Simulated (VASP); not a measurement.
# Mn (P6_3/mmc) in VASP: single point with PBE

Aim: the single point of Mn with PBE.

Everything below comes from runs of VASP 6.6.1. Logs are shortened: lines on timing, memory, paths and dates and some standing lists are left out, and cuts for length are marked.

**1. The cell of the first run**

Symmetry: P6_3/mmc, No. 194, hexagonal system. Conventional cell: a = 2.482 Å, b = 2.482 Å, c = 4.015 Å, α = 90.00°, β = 90.00°, γ = 120.00°. Mn (site symmetry -6m2) has 12 Mn at 2.47 to 2.48 Å within 3.3 Å.

This isn't the form of Mn at room conditions, which is a 58-atom cubic cell.

**2. Single point, PBE**

The input, POSCAR:

```
Mn
1.0
    2.4816091129      0.0000000000      0.0000000000
   -1.2408045565      2.1491365340      0.0000000000
    0.0000000000      0.0000000000      4.0147266012
Mn
2
Direct
    0.3333333333      0.6666666667      0.2500000000
    0.6666666667      0.3333333333      0.7500000000
```

The input, INCAR.step1:

```
SYSTEM = Mn
ALGO = Normal
EDIFF = 1E-6
ENCUT = 520
GGA = PE
ISIF = 2
ISMEAR = -1
LASPH = .TRUE.
LCHARG = .TRUE.
LMAXMIX = 4
LREAL = .FALSE.
LWAVE = .FALSE.
NBANDS = 20
NELM = 100
PREC = Accurate
SIGMA = 0.05
```

The input, KPOINTS.step1:

```
k-points
0
G
  17 17 9
  0 0 0
```

The input, INCAR.step2:

```
SYSTEM = Mn
ALGO = Normal
EDIFF = 1E-6
ENCUT = 520
GGA = PE
ICHARG = 11
ISIF = 2
ISMEAR = -5
LASPH = .TRUE.
LCHARG = .FALSE.
LMAXMIX = 4
LORBIT = 11
LREAL = .FALSE.
LWAVE = .FALSE.
NEDOS = 1001
NELM = 100
PREC = Accurate
SIGMA = 0.05
```

The input, KPOINTS.step2:

```
k-points
0
G
  26 26 14
  0 0 0
```

Potentials or basis: VASP PAW PBE potentials, release 64 (Mn_pv).

On the command line:

```sh
$ cat potpaw_PBE.64/Mn_pv/POTCAR > POTCAR
$ cp INCAR.step1 INCAR
$ cp KPOINTS.step1 KPOINTS
$ mpirun -np 1 vasp_std > vasp.out
$ cp INCAR.step2 INCAR
$ cp KPOINTS.step2 KPOINTS
$ mpirun -np 1 vasp_std > vasp.out
```

OUTCAR:

```text
SYSTEM = Mn
   EDIFF = 1E-6
   ENCUT = 520
   GGA = PE
   ICHARG = 11
   ISIF = 2
   ISMEAR = -5
   LASPH = .TRUE.
   LORBIT = 11
   LREAL = .FALSE.
   NELM = 100
   PREC = Accurate

 ion  position               nearest neighbor table
   1  0.333  0.667  0.250-   2 2.47   2 2.47   2 2.47   2 2.47   2 2.47   2 2.47
   2  0.667  0.333  0.750-   1 2.47   1 2.47   1 2.47   1 2.47   1 2.47   1 2.47

  LATTYP: Found a hexagonal cell.
 ALAT       =     2.4816091129
 C/A-ratio  =     1.6177916902

  Lattice vectors:

 A1 = (   2.4816091129,   0.0000000000,   0.0000000000)
 A2 = (  -1.2408045565,   2.1491365340,   0.0000000000)
 A3 = (   0.0000000000,   0.0000000000,   4.0147266012)

Analysis of symmetry for initial positions (statically):
=====================================================================
 Subroutine PRICEL returns:
 Original cell was already a primitive cell.

 Routine SETGRP: Setting up the symmetry group for a
 hexagonal supercell.

 Subroutine GETGRP returns: Found 24 space group operations
 (whereof 12 operations were pure point group operations)
 out of a pool of 24 trial point group operations.

The static configuration has the point symmetry D_3d.
 The point group associated with its full space group is D_6h.

Analysis of symmetry for dynamics (positions and initial velocities):
=====================================================================
 Subroutine PRICEL returns:
 Original cell was already a primitive cell.

 Routine SETGRP: Setting up the symmetry group for a
 hexagonal supercell.

 Subroutine GETGRP returns: Found 24 space group operations
 (whereof 12 operations were pure point group operations)
 out of a pool of 24 trial point group operations.

The dynamic configuration has the point symmetry D_3d.
 The point group associated with its full space group is D_6h.

 Subroutine INISYM returns: Found 24 space group operations
 (whereof 12 operations are pure point group operations),
 and found     1 'primitive' translations

----------------------------------------------------------------------------------------

                                     Primitive cell

  volume of cell :      21.4118

  direct lattice vectors                    reciprocal lattice vectors
     2.481609113  0.000000000  0.000000000     0.402964349  0.232651575  0.000000000
    -1.240804557  2.149136534  0.000000000     0.000000000  0.465303150  0.000000000
     0.000000000  0.000000000  4.014726601     0.000000000  0.000000000  0.249082964

  length of vectors
     2.481609113  2.481609113  4.014726601     0.465303150  0.465303150  0.249082964

  position of ions in fractional coordinates (direct lattice)
     0.333333333  0.666666667  0.250000000
     0.666666667  0.333333333  0.750000000

  ion indices of the primitive-cell ions
   primitive index   ion index
                 1           1
                 2           2

----------------------------------------------------------------------------------------

 KPOINTS: k-points

Automatic generation of k-mesh.
 Grid dimensions read from file:
 generate k-points for:   26   26   14

 Generating k-lattice:

  Cartesian coordinates                     Fractional coordinates (reciprocal lattice)
     0.015498629  0.008948138  0.000000000     0.038461538  0.000000000  0.000000000
     0.000000000  0.017896275  0.000000000     0.000000000  0.038461538  0.000000000
     0.000000000  0.000000000  0.017791640     0.000000000  0.000000000  0.071428571

  Length of vectors
     0.017896275  0.017896275  0.017791640

  Shift w.r.t. Gamma in fractional coordinates (k-lattice)
     0.000000000  0.000000000  0.000000000

 TETIRR: Found   9646 inequivalent tetrahedra from    56784

 Subroutine IBZKPT returns following result:
 ===========================================

 Found    560 irreducible k-points:

 Following reciprocal coordinates:
            Coordinates               Weight
  0.000000  0.000000  0.000000      1.000000
  0.038462  0.000000  0.000000      6.000000
  0.076923  0.000000  0.000000      6.000000
  0.115385 -0.000000  0.000000      6.000000
  0.153846  0.000000  0.000000      6.000000
  0.192308  0.000000  0.000000      6.000000
[... 16 lines left out ...]
  0.346154  0.038462  0.000000     12.000000
  0.384615  0.038462  0.000000     12.000000
 [... further k-points ...]
   k-points           NKPTS =    560   k-points in BZ     NKDIM =    560   number of bands    NBANDS=     17
   number of dos      NEDOS =   1001   number of ions     NIONS =      2
   total plane-waves  NPLWV =   9720
   dimension x,y,z NGX =    18 NGY =   18 NGZ =   30
   dimension x,y,z NGXF=    36 NGYF=   36 NGZF=   60
   ions per type =               2
   NGX,Y,Z   is equivalent  to a cutoff of  12.06, 12.06, 12.42 a.u.
   NGXF,Y,Z  is equivalent  to a cutoff of  24.12, 24.12, 24.85 a.u.
 SYSTEM =  Mn
   PREC   = accura    normal or accurate (medium, high low for compatibility)
   ISTART =      0    job   : 0-new  1-cont  2-samecut
   ICHARG =     11    charge: 1-file 2-atom 10-const
   ISPIN  =      1    spin polarized calculation?
   LNONCOLLINEAR =      F non collinear calculations
   LSORBIT =      F    spin-orbit coupling
   LASPH  =      T    aspherical Exc in radial PAW
   ENCUT  =  520.0 eV  38.22 Ry    6.18 a.u.   4.61  4.61  7.46*2*pi/ulx,y,z
   NELM   =    100;   NELMIN=  2; NELMDL=  0     # of ELM steps
   EDIFF  = 0.1E-05   stopping-criterion for ELM
   LREAL  =      F    real-space projection
   EDIFFG = 0.1E-04   stopping-criterion for IOM
   NSW    =      0    number of steps for IOM
   IBRION =     -1    ionic relax: 0-MD 1-quasi-New 2-CG
   NFREE  =      0    steps in history (QN), initial steepest desc. (CG)
   ISIF   =      2    stress and relaxation
   ISYM   =      2    0-nonsym 1-usesym 2-fastsym
   POTIM  = 0.5000    time-step for ionic-motion
   TEBEG  =    0.0;   TEEND  =   0.0 temperature during run
   PSTRESS=    0.0 pullay stress
   NELECT =      26.0000    total number of electrons
   NUPDOWN=      -1.0000    fix difference up-down
   EMIN   =  10.00;   EMAX   =-10.00  energy-range for DOS
   EFERMI =   0.00;   METHOD = LEGACY
   ISMEAR =    -5;   SIGMA  =   0.05  broadening in eV -4-tet -1-fermi 0-gaus
   EFERMI_NEDOS =   21; number of points for ismear=-14 and -15
   IALGO  =     38    algorithm
   IMIX   =      4    mixing-type and parameters
     AMIX     =   0.40;   BMIX     =  1.00
     AMIX_MAG =   1.60;   BMIX_MAG =  1.00
  volume/ion in A,a.u.               =      10.71        72.25
  Fermi-wavevector in a.u.,A,eV,Ry     =   1.746552  3.300505 41.503804  3.050444
  Thomas-Fermi vector in A             =   2.818024
   LORBIT       =     11    0 simple, 1 ext, 2 COOP (PROOUT), +10 PAW based schemes
   GGA     = PE    functional components
   LHFCALC =     F    Hartree Fock is set to
   AEXX    =    0.0000 exact exchange contribution
   IVDW    =     0    specifies the selected vdW correction
   LEPSILON=     F    determine dielectric tensor
   LRPA    =     F    only Hartree local field effects (RPA)
 non-spin polarized calculation
 Fermi weights with tetrahedron method with Bloechl corrections
  energy-cutoff  :      520.00
  volume of cell :       21.41
 maximum number of plane-waves:       589

 number of electron      26.0000027 magnetization

 Free energy of the ion-electron system (eV)
  ---------------------------------------------------
  ext. energy  EPLUGINS =         0.00000000
  ---------------------------------------------------
  free energy    TOTEN  =       -17.88859671 eV

  energy without entropy =      -17.88859671  energy(sigma->0) =      -17.88859671

 E-fermi :  10.4135     XC(G=0): -14.0419

 val. band max:       10.5485931200   @ k =   0.3846   0.0000   0.5000
 cond. band min:      10.3703722874   @ k =   0.2692   0.2308   0.5000
 fundamental gap:     -0.1782208325
 Fermi energy:        10.4135448916

 k-point     1 :       0.0000    0.0000    0.0000
  band No.  band energies     occupation
      1     -37.8552      2.00000
      2     -37.1887      2.00000
      3     -37.1887      2.00000
      4     -37.0829      2.00000
      5     -37.0829      2.00000
      6     -37.0706      2.00000
[... 9 lines left out ...]
     16      11.1673      0.00000
     17      12.0345      0.00000

 k-point     2 :       0.0385    0.0000    0.0000
  band No.  band energies     occupation
      1     -37.8515      2.00000
      2     -37.1970      2.00000
      3     -37.1914      2.00000
      4     -37.0915      2.00000
      5     -37.0841      2.00000
      6     -37.0720      2.00000
[... 9 lines left out ...]
     16      10.8362      0.00000
     17      12.0460      0.00000

 k-point     3 :       0.0769    0.0000    0.0000
  band No.  band energies     occupation
      1     -37.8403      2.00000
      2     -37.2213      2.00000
      3     -37.1992      2.00000
      4     -37.1168      2.00000
      5     -37.0877      2.00000
      6     -37.0763      2.00000
[... 9 lines left out ...]
     16      10.5159     -0.00493
     17      12.0774      0.00000

 k-point     4 :       0.1154   -0.0000    0.0000
  band No.  band energies     occupation
      1     -37.8221      2.00000
      2     -37.2604      2.00000
      3     -37.2116      2.00000
      4     -37.1569      2.00000
      5     -37.0936      2.00000
      6     -37.0834      2.00000
[... 9 lines left out ...]
     16      10.3995      0.69113
     17      12.1218      0.00000

 k-point     5 :       0.1538    0.0000    0.0000
  band No.  band energies     occupation
      1     -37.7975      2.00000
      2     -37.3121      2.00000
      3     -37.2276      2.00000
      4     -37.2092      2.00000
      5     -37.1017      2.00000
      6     -37.0934      2.00000
[... 9 lines left out ...]
     16      10.4059      0.55656
     17      12.1713      0.00000

 k-point     6 :       0.1923    0.0000    0.0000
  band No.  band energies     occupation
      1     -37.7671      2.00000
      2     -37.3735      2.00000
      3     -37.2702      2.00000
      4     -37.2462      2.00000
      5     -37.1115      2.00000
      6     -37.1064      2.00000
[... 9 lines left out ...]
     16      10.6449     -0.00761
     17      12.2200      0.00000

 k-point     7 :       0.2308    0.0000    0.0000
  band No.  band energies     occupation
      1     -37.7321      2.00000
      2     -37.4411      2.00000
      3     -37.3360      2.00000
      4     -37.2662      2.00000
      5     -37.1226      2.00000
      6     -37.1224      2.00000
[... 9 lines left out ...]
     16      10.9160      0.00000
     17      12.2640      0.00000

 k-point     8 :       0.2692    0.0000    0.0000
  band No.  band energies     occupation
      1     -37.6937      2.00000
      2     -37.5110      2.00000
      3     -37.4027      2.00000
      4     -37.2865      2.00000
      5     -37.1412      2.00000
      6     -37.1342      2.00000
[... 9 lines left out ...]
     16      11.2065      0.00000
     17      12.3013      0.00000
[... 203 lines left out ...]
      1     -37.7477      2.00000
      2     -37.4076      2.00000
      3     -37.3146      2.00000
      4     -37.2510      2.00000
      5     -37.1208      2.00000
      6     -37.1151      2.00000
[... 9 lines left out ...]
     16      10.8392      0.00000
     17      12.2362      0.00000

 k-point    20 :       0.2308    0.0385    0.0000
  band No.  band energies     occupation
      1     -37.7110      2.00000
      2     -37.4761      2.00000
      3     -37.3767      2.00000
      4     -37.2751      2.00000
      5     -37.1326      2.00000
      6     -37.1326      2.00000
[... 9 lines left out ...]
     16      11.1413      0.00000
     17      12.2749      0.00000

 k-point    21 :       0.2692    0.0385    0.0000
  band No.  band energies     occupation
      1     -37.6714      2.00000
      2     -37.5450      2.00000
      3     -37.4394      2.00000
      4     -37.2972      2.00000
      5     -37.1527      2.00000
      6     -37.1446      2.00000
[... 9 lines left out ...]
     16      11.4701      0.00000
     17      12.3071      0.00000

 k-point    22 :       0.3077    0.0385    0.0000
  band No.  band energies     occupation
      1     -37.6307      2.00000
      2     -37.6100      2.00000
      3     -37.4981      2.00000
      4     -37.3172      2.00000
      5     -37.1752      2.00000
      6     -37.1561      2.00000
[... 9 lines left out ...]
     16      11.8311      0.00000
     17      12.3324      0.00000

 k-point    23 :       0.3462    0.0385    0.0000
  band No.  band energies     occupation
      1     -37.6673      2.00000
      2     -37.5907      2.00000
      3     -37.5494      2.00000
      4     -37.3345      2.00000
      5     -37.1991      2.00000
      6     -37.1663      2.00000
[... 9 lines left out ...]
     16      12.2555      0.00000
     17      12.3514      0.00000

 k-point    24 :       0.3846    0.0385    0.0000
  band No.  band energies     occupation
      1     -37.7135      2.00000
      2     -37.5904      2.00000
      3     -37.5541      2.00000
      4     -37.3482      2.00000
      5     -37.2227      2.00000
      6     -37.1746      2.00000
[... 9 lines left out ...]
     16      12.3646      0.00000
     17      12.7878      0.00000

 [... further k-points ...]

------------------------ aborting loop because EDIFF is reached ----------------------------------------

  FORCE on cell =-STRESS in cart. coord.  units (eV):
  Direction    XX          YY          ZZ          XY          YZ          ZX
  --------------------------------------------------------------------------------------
  -------------------------------------------------------------------------------------
  Total       -0.1783918     -0.1783918     -0.0817573      0.0000000      0.0000000      0.0000000
  in kB      -13.3484894    -13.3484894     -6.1176344      0.0000000      0.0000000      0.0000000
  external PRESSURE =     -10.9382044 kB  Pullay stress =       0.0000000 kB

 VOLUME and BASIS-vectors are now :
 -----------------------------------------------------------------------------
  energy-cutoff  :      520.00
  volume of cell :       21.41
      direct lattice vectors                 reciprocal lattice vectors
     2.481609113  0.000000000  0.000000000     0.402964349  0.232651575  0.000000000
    -1.240804557  2.149136534  0.000000000     0.000000000  0.465303150  0.000000000
     0.000000000  0.000000000  4.014726601     0.000000000  0.000000000  0.249082964

 POSITION                                       TOTAL-FORCE (eV/Angst)
 -----------------------------------------------------------------------------------
     -0.00000      1.43276      1.00368         0.000000      0.000000     -0.000000
      1.24080      0.71638      3.01104        -0.000000     -0.000000      0.000000
 -----------------------------------------------------------------------------------
    total drift:                               -0.000000      0.000000     -0.000000

  FREE ENERGIE OF THE ION-ELECTRON SYSTEM (eV)
  ---------------------------------------------------
  free  energy   TOTEN  =       -17.8885967129 eV

  energy  without entropy=      -17.8885967129  energy(sigma->0) =      -17.88859671

 total charge

# of ion       s       p       d       tot
------------------------------------------
    1        0.428   6.403   5.161  11.992
    2        0.428   6.403   5.161  11.992
--------------------------------------------------
tot          0.856  12.806  10.323  23.985
```

It took 1.9 min on 1 thread of AMD EPYC 7R13 (Zen 3), shared host; peak memory 0.26 GiB.

Results:

```yaml
Valence_electrons_inside_the_program's_atomic_spheres: Mn 11.99
```

Caveat: the run has no spin polarisation; tetrahedron occupations give inexact forces and stress in metals.
